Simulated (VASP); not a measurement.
Here is a VASP 6.6.1 calculation.

Contents of POSCAR:

```
Si2Mo
1.0
    3.3458281667      0.0000000000      0.0000000000
    0.0000000000      3.3458281667      0.0000000000
    0.0000000000      0.0000000000      7.7164071613
Si Mo
4 2
Direct
    0.0000000000      0.0000000000      0.3360306514
    0.5000000000      0.5000000000      0.1639693486
    0.5000000000      0.5000000000      0.8360306514
    0.0000000000      0.0000000000      0.6639693486
    0.0000000000      0.0000000000      0.0000000000
    0.5000000000      0.5000000000      0.5000000000
```

Contents of INCAR.step1:

```
PREC = Accurate
ENCUT = 550
ISMEAR = 0
SIGMA = 0.1
LREAL = F
LASPH = T
NELM = 120
NBANDS = 31
GGA = PE
ALGO = Normal
EDIFF = 1E-5
LWAVE = T
LCHARG = F
GGA_COMPAT = F
```

INCAR.step2

```
PREC = Accurate
ENCUT = 550
EDIFF = 1E-6
ISMEAR = 0
SIGMA = 0.1
LREAL = F
LASPH = T
NELM = 120
ALGO = Normal
ISIF = 2
LWAVE = F
LCHARG = F
METAGGA = R2SCAN
LMIXTAU = T
NBANDS = 31
ISTART = 1
GGA_COMPAT = F
```

File KPOINTS:

```
Automatic mesh
0
Gamma
  12 12 6
```

Potentials or basis: VASP PAW PBE potentials, release 64 (Si, Mo_sv).

The run is started by

```sh
$ cat potpaw_PBE.64/Si/POTCAR potpaw_PBE.64/Mo_sv/POTCAR > POTCAR
$ cp INCAR.step1 INCAR
$ mpirun -np 1 vasp_std > vasp.out
$ cp INCAR.step2 INCAR
$ mpirun -np 1 vasp_std > vasp.out
```

Predict the pressure.

-12.0 GPa.

Estimate the band gap on the k mesh.

zero (bands 22 and 23 overlap by 0.67 eV).

Stress tensor (GPa, compression positive):
```
-18.17   0.00   0.00
  0.00 -18.17   0.00
  0.00   0.00   0.26
```

Caveat: the cell differs from its parent crystal (biaxial strain in the a-b plane: +4.5 %, then relaxed in part); the stress differs along the axes, from -18 to 0 GPa; the PAW data sets were made with another functional, which shifts forces and pressure a little.

Time and hardware: the r2SCAN single point behind this (6 atoms in its input) took 14 min (wall time) on one MPI rank of virtual AMD Turin. The host was shared with other jobs.
